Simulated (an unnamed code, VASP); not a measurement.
# One calculation of Cu, two programs

Contents of INCAR:

```
SYSTEM = Cu
  PREC = Accurate
  ENCUT = 520
  EDIFF = 1E-6
  ISMEAR = 0
  SIGMA = 0.15
  LREAL = .FALSE.
  LASPH = .TRUE.
  NELM = 100
  ALGO = Fast
  ISIF = 2
  LWAVE = .FALSE.
  LCHARG = .FALSE.
  GGA = PE
  NBANDS = 18
```

The input KPOINTS:

```
Automatic mesh
0
G
  20 20 12
  0 0 0
```

Contents of POSCAR:

```
Cu
1.0
   -1.4732621048      1.4732621048      1.3819816208
    1.4732621048     -1.4732621048      1.3819816208
    2.9465242096      2.9465242096      0.0000000000
Cu
2
Direct
   -0.0582496893     -0.0582496893      0.0000000000
    0.5582496893      0.5582496893      0.5000000000
```

Input for the unnamed code:

```yaml
crystal:
  lattice:
    - [-1.4732621048, 1.4732621048, 1.3819816208]
    - [1.4732621048, -1.4732621048, 1.3819816208]
    - [2.9465242096, 2.9465242096, 0.0]
  atoms:
    - { symbol: Cu, position: [-0.0582496893, -0.0582496893, 0.0] }
    - { symbol: Cu, position: [0.5582496893, 0.5582496893, 0.5] }
basis:
  ecutwfc: 520.0
kpoints:
  mp_grid: { grid: [20, 20, 12] }
hamiltonian:
  xc: pbe
  pseudopotentials: { kind: paw, paw: { folder: soft_1 } }
scf:
  occupations: { method: gaussian, width: 0.15 }
output:
  forces: true
  stress: true
  eigenvalues: true
  write_density: true
  write_potential: true
  elf: true
  volumetric_format: npy
```

Change from the starting cell: mode 1 frozen in at +0.000 Å and mode 5 at -0.161 Å (largest displacements).

Alike in both runs: task single point; functional PBE; k mesh 20 × 20 × 12; occupations gaussian, width 0.15 eV; no spin polarisation.

```csv
,VASP,unnamed code
version,VASP 6.6.1,unnamed code
potentials or method,"VASP PAW PBE potentials, release 64 (Cu)","scalar-relativistic, plane waves, PAW"
plane-wave cutoff (eV),520,520
valence electrons in the cell,22,38
```

```tsv
	VASP	unnamed code	unnamed code less VASP
gap on the k mesh at the Fermi level (eV)	none	none	-
pressure (GPa)	4.1	2.9	-1.22
traceless stress, the component that is largest in VASP (GPa)	4.33	4.35	+0.014
rms of the force components (eV/Å)	0.515	0.515	-0.0002
```

Atom by atom the forces differ by 0.000 eV/Å (rms over components). A gap of «none» marks a metal or a gap that the smearing closes. VASP's potentials hold 22 valence electrons a cell and the unnamed code's 38, so a difference there can come from the potentials and not from the codes.

How long it took:

- unnamed code: 41 s of wall time on 2 threads of an Arm Neoverse N1, started by `dft run input.yaml --threads 2 --pin off --max-ram 4096MiB --backend cpu --events-out ev --progress --plain --runs-dir out`.

Each run was timed once on a shared host, so it is rough. A time includes anything else that the run computed. The unnamed code was a development build.
